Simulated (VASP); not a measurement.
# AlSi11O23 (a cell with a defect) in VASP: single point with PBE

Aim: the single point of AlSi11O23 (a cell with a defect) with PBE.

Everything below comes from runs of VASP 6.6.1. Logs are shortened: lines on timing, memory, paths and dates and some standing lists are left out, and cuts for length are marked.

## Step 1: The cell of the first run

The cell holds a defect, 35 atoms: a = 7.454 Å, b = 7.454 Å, c = 10.042 Å, α = 70.32°, β = 70.32°, γ = 71.37°.

## Step 2: Single point, PBE

Input file INCAR:

```
SYSTEM = AlSi11O23
ALGO = Normal
EDIFF = 1E-6
ENCUT = 520
GGA = PE
GGA_COMPAT = .FALSE.
ISIF = 2
ISMEAR = -1
LASPH = .TRUE.
LCHARG = .FALSE.
LREAL = Auto
LWAVE = .FALSE.
NBANDS = 116
NELECT = 184.0
NELM = 120
PREC = Accurate
SIGMA = 0.01
```

Input file KPOINTS:

```
Automatic mesh
0
Gamma
  1 1 1
  0.25 0.25 0.25
```

Input file POSCAR:

```
AlSi11O23
1.0
   -2.5104095100      4.3481568300      5.5092742100
    5.0208190300      0.0000000000      5.5092742100
    5.0208190300      8.6963136500      0.0000000000
Si O Al
11 23 1
Direct
    0.3960042502      0.9087401338      0.0623103688
    0.9111834872      0.4207129314      0.2750987724
   -0.0012152993     -0.0061544978      0.2598658499
    0.4980533231      0.5130558903      0.0076816300
    0.0857003074      0.5655979993      0.4485005804
    0.5910220064      0.0841593180      0.2116453446
    0.3970391437      0.9600928624      0.5400095230
    0.9044384599      0.4498264545      0.7727598299
   -0.0023833827      0.0137706884      0.7688593916
    0.1025636022      0.5835781066      0.9410514021
    0.6438673219     -0.1211956696      0.7596224547
    0.0600187860      0.4765327892      0.3323015333
    0.5230762657      0.9559802539      0.1427667547
    0.0800785755      0.7997551110      0.3789623004
    0.5965876779      0.3032038028      0.0984313257
    0.1687299876      0.0187484405      0.1050632658
    0.6889075714      0.5131909717      0.3474184643
    0.2916311154      0.4511381812      0.4879839540
    0.8105910127      0.9702687987      0.2260984450
    0.4257719351      0.6697681321      0.1042406679
    0.9482402138      0.1832045301      0.3210285786
    0.4444919138      0.0958178042      0.3722151727
    0.9587470169      0.5061816172      0.0972355225
    0.0637635627      0.4983905162      0.8240143835
    0.5708263127      0.9391650688      0.6154654807
    0.0624317658      0.8233256838      0.8978176569
    0.1827717141      0.0609581652      0.6320398633
    0.6794315610      0.6055133760      0.8495815485
    0.3350926383      0.4992617950      0.9409680621
    0.8439804669      0.9461998613      0.7197968867
    0.4006774520      0.7398061392      0.5504988258
    0.8943397285      0.2197931848      0.8235890882
    0.4778743063     -0.0278907119      0.8845524744
    0.9087409961      0.5431163656      0.6020323754
    0.4678208620      0.5667142524      0.4593040919
```

Potentials or basis: VASP PAW PBE potentials, release 64 (Si, O, Al).

Started as:

```console
$ cat potpaw_PBE.64/Si/POTCAR potpaw_PBE.64/O/POTCAR potpaw_PBE.64/Al/POTCAR > POTCAR
$ mpirun -np 1 vasp_std > vasp.out
```

OUTCAR:

```text
SYSTEM = AlSi11O23
   EDIFF = 1E-6
   ENCUT = 520
   GGA = PE
   ISIF = 2
   ISMEAR = -1
   LASPH = .TRUE.
   LREAL = Auto
   NELECT = 184.0
   NELM = 120
   PREC = Accurate

 ion  position               nearest neighbor table
   1  0.396  0.909  0.062-  16 1.61  13 1.61  33 1.63  20 1.64   3 2.97   4 2.99  11 3.02
   2  0.911  0.421  0.275-  17 1.60  12 1.62  21 1.63  23 1.63   3 3.08   5 3.10  10 3.15  35 3.24

   3  0.999  0.994  0.260-  21 1.61  19 1.62  14 1.63  16 1.64   1 2.97   6 3.06   2 3.08   5 3.10

   4  0.498  0.513  0.008-  15 1.60  20 1.61  29 1.62  28 1.80   1 2.99  10 3.08
   5  0.086  0.566  0.449-  18 1.61  12 1.61  14 1.64  34 1.66  35 2.89   8 3.01   2 3.10   3 3.10

   6  0.591  0.084  0.212-  19 1.62  13 1.62  22 1.63  15 1.65   3 3.06   7 3.07
   7  0.397  0.960  0.540-  31 1.60  22 1.63  27 1.64  25 1.65   6 3.07   9 3.09  11 3.12  35 3.14

   8  0.904  0.450  0.773-  34 1.61  24 1.62  32 1.64  28 1.80   5 3.01   9 3.11  10 3.13
   9  0.998  0.014  0.769-  27 1.62  26 1.63  30 1.65  32 1.67  10 3.08   7 3.09   8 3.11  11 3.15

  10  0.103  0.584  0.941-  23 1.61  26 1.64  29 1.64  24 1.65   9 3.08   4 3.08   8 3.13   2 3.15

  11  0.644  0.879  0.760-  25 1.59  30 1.61  33 1.61  28 1.90   1 3.02   7 3.12   9 3.15
  12  0.060  0.477  0.332-   5 1.61   2 1.62
  13  0.523  0.956  0.143-   1 1.61   6 1.62
  14  0.080  0.800  0.379-   3 1.63   5 1.64
  15  0.597  0.303  0.098-   4 1.60   6 1.65
  16  0.169  0.019  0.105-   1 1.61   3 1.64
  17  0.689  0.513  0.347-   2 1.60  35 1.66
[... 8 lines left out ...]
  26  0.062  0.823  0.898-   9 1.63  10 1.64
  27  0.183  0.061  0.632-   9 1.62   7 1.64
  28  0.679  0.606  0.850-   4 1.80   8 1.80  11 1.90
  29  0.335  0.499  0.941-   4 1.62  10 1.64
  30  0.844  0.946  0.720-  11 1.61   9 1.65
  31  0.401  0.740  0.550-   7 1.60  35 1.68
  32  0.894  0.220  0.824-   8 1.64   9 1.67
  33  0.478  0.972  0.885-  11 1.61   1 1.63
  34  0.909  0.543  0.602-   8 1.61   5 1.66
  35  0.468  0.567  0.459-  17 1.66  31 1.68  18 1.69   5 2.89   7 3.14   2 3.24

  LATTYP: Found a base centered monoclinic cell.
 ALAT       =    12.1085520629
 B/A-ratio  =     0.7181959996
 C/A-ratio  =     0.8293013073
 COS(beta)  =    -0.4146506542

  Lattice vectors:

 A1 = (   2.5104095100,  -4.3481568300,  -5.5092742100)
 A2 = (  -5.0208190300,   0.0000000000,  -5.5092742100)
 A3 = (   5.0208190300,   8.6963136500,   0.0000000000)

Analysis of symmetry for initial positions (statically):
=====================================================================
 Subroutine PRICEL returns:
 Original cell was already a primitive cell.

 Routine SETGRP: Setting up the symmetry group for a
 base centered monoclinic supercell.

 Subroutine GETGRP returns: Found  1 space group operations
 (whereof  1 operations were pure point group operations)
 out of a pool of  4 trial point group operations.

The static configuration has the point symmetry C_1 .

Analysis of symmetry for dynamics (positions and initial velocities):
=====================================================================
 Subroutine PRICEL returns:
 Original cell was already a primitive cell.

 Routine SETGRP: Setting up the symmetry group for a
 base centered monoclinic supercell.

 Subroutine GETGRP returns: Found  1 space group operations
 (whereof  1 operations were pure point group operations)
 out of a pool of  4 trial point group operations.

The dynamic configuration has the point symmetry C_1 .

 Subroutine INISYM returns: Found  1 space group operations
 (whereof  1 operations are pure point group operations),
 and found     1 'primitive' translations

----------------------------------------------------------------------------------------

                                     Primitive cell

  volume of cell :     481.0987

  direct lattice vectors                    reciprocal lattice vectors
    -2.510409510  4.348156830  5.509274210    -0.099585346  0.057495626  0.090756056
     5.020819030  0.000000000  5.509274210     0.099585346 -0.057495626  0.090756056
     5.020819030  8.696313650  0.000000000     0.049792673  0.086243439 -0.045378028

  length of vectors
     7.453906764  7.453906764 10.041638055     0.146491126  0.146491126  0.109436770

  position of ions in fractional coordinates (direct lattice)
     0.396004250  0.908740134  0.062310369
     0.911183487  0.420712931  0.275098772
     0.998784701  0.993845502  0.259865850
     0.498053323  0.513055890  0.007681630
     0.085700307  0.565597999  0.448500580
     0.591022006  0.084159318  0.211645345
[... 27 lines left out ...]
     0.908740996  0.543116366  0.602032375
     0.467820862  0.566714252  0.459304092

  ion indices of the primitive-cell ions
   primitive index   ion index
                 1           1
                 2           2
                 3           3
                 4           4
                 5           5
                 6           6
[... 27 lines left out ...]
                34          34
                35          35

----------------------------------------------------------------------------------------

 KPOINTS: Automatic mesh

Automatic generation of k-mesh.
 Grid dimensions read from file:
 generate k-points for:    1    1    1

 Generating k-lattice:

  Cartesian coordinates                     Fractional coordinates (reciprocal lattice)
    -0.099585346  0.057495626  0.090756056     1.000000000  0.000000000  0.000000000
     0.099585346 -0.057495626  0.090756056    -0.000000000  1.000000000  0.000000000
     0.049792673  0.086243439 -0.045378028     0.000000000  0.000000000  1.000000000

  Length of vectors
     0.146491126  0.146491126  0.109436770

  Shift w.r.t. Gamma in fractional coordinates (k-lattice)
     0.250000000  0.250000000  0.250000000

 Subroutine IBZKPT returns following result:
 ===========================================

 Found      1 irreducible k-points:

 Following reciprocal coordinates:
            Coordinates               Weight
  0.250000  0.250000  0.250000      2.000000
   k-points           NKPTS =      1   k-points in BZ     NKDIM =      1   number of bands    NBANDS=    116
   number of dos      NEDOS =    301   number of ions     NIONS =     35
   total plane-waves  NPLWV = 250880
   dimension x,y,z NGX =    56 NGY =   56 NGZ =   80
   dimension x,y,z NGXF=   112 NGYF=  112 NGZF=  160
   ions per type =              11  23   1
   NGX,Y,Z   is equivalent  to a cutoff of  12.49, 12.49, 13.24 a.u.
   NGXF,Y,Z  is equivalent  to a cutoff of  24.98, 24.98, 26.49 a.u.
 SYSTEM =  AlSi11O23
   PREC   = accura    normal or accurate (medium, high low for compatibility)
   ISTART =      0    job   : 0-new  1-cont  2-samecut
   ICHARG =      2    charge: 1-file 2-atom 10-const
   ISPIN  =      1    spin polarized calculation?
   LNONCOLLINEAR =      F non collinear calculations
   LSORBIT =      F    spin-orbit coupling
   LASPH  =      T    aspherical Exc in radial PAW
   ENCUT  =  520.0 eV  38.22 Ry    6.18 a.u.  13.86 13.86 18.67*2*pi/ulx,y,z
   NELM   =    120;   NELMIN=  2; NELMDL= -5     # of ELM steps
   EDIFF  = 0.1E-05   stopping-criterion for ELM
   LREAL  =      T    real-space projection
   EDIFFG = 0.1E-04   stopping-criterion for IOM
   NSW    =      0    number of steps for IOM
   IBRION =     -1    ionic relax: 0-MD 1-quasi-New 2-CG
   NFREE  =      0    steps in history (QN), initial steepest desc. (CG)
   ISIF   =      2    stress and relaxation
   ISYM   =      2    0-nonsym 1-usesym 2-fastsym
   POTIM  = 0.5000    time-step for ionic-motion
   TEBEG  =    0.0;   TEEND  =   0.0 temperature during run
   PSTRESS=    0.0 pullay stress
   NELECT =     184.0000    total number of electrons
   NUPDOWN=      -1.0000    fix difference up-down
   EMIN   =  10.00;   EMAX   =-10.00  energy-range for DOS
   EFERMI =   0.00;   METHOD = LEGACY
   ISMEAR =    -1;   SIGMA  =   0.01  broadening in eV -4-tet -1-fermi 0-gaus
   EFERMI_NEDOS =   21; number of points for ismear=-14 and -15
   IALGO  =     38    algorithm
   IMIX   =      4    mixing-type and parameters
     AMIX     =   0.40;   BMIX     =  1.00
     AMIX_MAG =   1.60;   BMIX_MAG =  1.00
  volume/ion in A,a.u.               =      13.75        92.76
  Fermi-wavevector in a.u.,A,eV,Ry     =   1.188327  2.245613 19.213081  1.412122
  Thomas-Fermi vector in A             =   2.324459
   LORBIT       =      0    0 simple, 1 ext, 2 COOP (PROOUT), +10 PAW based schemes
   GGA     = PE    functional components
   LHFCALC =     F    Hartree Fock is set to
   AEXX    =    0.0000 exact exchange contribution
   IVDW    =     0    specifies the selected vdW correction
   LEPSILON=     F    determine dielectric tensor
   LRPA    =     F    only Hartree local field effects (RPA)
 non-spin polarized calculation
  energy-cutoff  :      520.00
  volume of cell :      481.10
 maximum number of plane-waves:     12934
 NGX is ok and might be reduce to    56

 number of electron     183.9999993 magnetization

 Free energy of the ion-electron system (eV)
  ---------------------------------------------------
  ext. energy  EPLUGINS =         0.00000000
  ---------------------------------------------------
  free energy    TOTEN  =      -275.55893521 eV

  energy without entropy =     -275.55893521  energy(sigma->0) =     -275.55893521

 E-fermi :   1.1019     XC(G=0):  -8.7058

 val. band max:        0.7835851588   @ k =   0.2500   0.2500   0.2500
 cond. band min:       5.8376916827   @ k =   0.2500   0.2500   0.2500
 fundamental gap:      5.0541065239
 Fermi energy:         1.1019420891

 k-point     1 :       0.2500    0.2500    0.2500
  band No.  band energies     occupation
      1     -19.1874      2.00000
      2     -18.4205      2.00000
      3     -18.3578      2.00000
      4     -18.1468      2.00000
      5     -18.0529      2.00000
      6     -17.9524      2.00000
[... 96 lines left out ...]
    103       9.3211      0.00000
    104       9.4920      0.00000
 [bands above 104 left out]

------------------------ aborting loop because EDIFF is reached ----------------------------------------

  FORCE on cell =-STRESS in cart. coord.  units (eV):
  Direction    XX          YY          ZZ          XY          YZ          ZX
  --------------------------------------------------------------------------------------
  -------------------------------------------------------------------------------------
  Total       -6.6820370     -6.2871092     -8.8273988      1.1778487      4.7949856     -4.3273765
  in kB      -22.2528330    -20.9376259    -29.3974178      3.9225269     15.9684859    -14.4112322
  external PRESSURE =     -24.1959589 kB  Pullay stress =       0.0000000 kB

 VOLUME and BASIS-vectors are now :
 -----------------------------------------------------------------------------
  energy-cutoff  :      520.00
  volume of cell :      481.10
      direct lattice vectors                 reciprocal lattice vectors
    -2.510409510  4.348156830  5.509274210    -0.099585346  0.057495626  0.090756056
     5.020819030  0.000000000  5.509274210     0.099585346 -0.057495626  0.090756056
     5.020819030  8.696313650  0.000000000     0.049792673  0.086243439 -0.045378028

 POSITION                                       TOTAL-FORCE (eV/Angst)
 -----------------------------------------------------------------------------------
      3.88134      2.26376      7.18819         0.009269     -0.000859      0.026182
      1.20610      6.35431      7.33778        -0.006011     -0.007792      0.003933
      3.78730      6.60275     10.97795         0.009464      0.012522     -0.011512
      1.36421      2.23242      5.57048        -0.040296      0.013308     -0.003223
      4.87646      4.27294      3.58818         0.006556     -0.016730     -0.017329
      0.00147      4.41039      3.71976        -0.005794     -0.020663      0.007772
[... 27 lines left out ...]
      3.46827      9.18681      7.99868        -0.007759     -0.029134      0.016470
      3.97703      6.02841      5.69954        -0.010123      0.023459      0.005766
 -----------------------------------------------------------------------------------
    total drift:                                0.007022     -0.011930      0.004471

  FREE ENERGIE OF THE ION-ELECTRON SYSTEM (eV)
  ---------------------------------------------------
  free  energy   TOTEN  =      -275.5589352066 eV

  energy  without entropy=     -275.5589352066  energy(sigma->0) =     -275.55893521
```

Wall time 4.7 min (1 thread of Intel Xeon 8481C, shared host); peak memory 0.53 GiB.

What came out:

```yaml
Free_energy: -275.5589 eV
Largest_force: 0.066 eV/Å
```

Forces on the atoms (eV/Å):
```
Si   0.009 -0.001  0.026
Si  -0.006 -0.008  0.004
Si   0.009  0.013 -0.012
Si  -0.040  0.013 -0.003
Si   0.007 -0.017 -0.017
Si  -0.006 -0.021  0.008
Si   0.053  0.006  0.039
Si   0.002  0.016 -0.024
Si   0.023 -0.020  0.018
Si  -0.036 -0.009  0.001
Si  -0.038 -0.028  0.022
O    0.005 -0.010 -0.008
O    0.008 -0.010  0.001
O   -0.011 -0.006 -0.005
O   -0.008  0.008 -0.020
O    0.013  0.002 -0.007
O    0.013 -0.001 -0.012
O   -0.017  0.024  0.004
O    0.001  0.009  0.015
O    0.019 -0.006  0.012
O    0.000 -0.014  0.010
O   -0.011  0.002  0.002
O    0.008  0.025 -0.011
O    0.028  0.016  0.006
O    0.004 -0.038 -0.027
O   -0.005  0.001 -0.010
O   -0.014  0.009  0.004
O    0.009  0.006  0.002
O    0.012 -0.009 -0.006
O    0.004  0.035  0.010
O   -0.029 -0.003 -0.019
O   -0.010 -0.002 -0.007
O    0.019  0.023 -0.020
O   -0.008 -0.029  0.016
Al  -0.010  0.023  0.006
```

Caveat: the k points lie up to 0.92 Å⁻¹ apart, too coarse for converged energies, forces and pressures; the cell carries a net charge on a neutralising background, which shifts energy and pressure; the cell is charged against a uniform background, so pressure and absolute levels hang on convention.
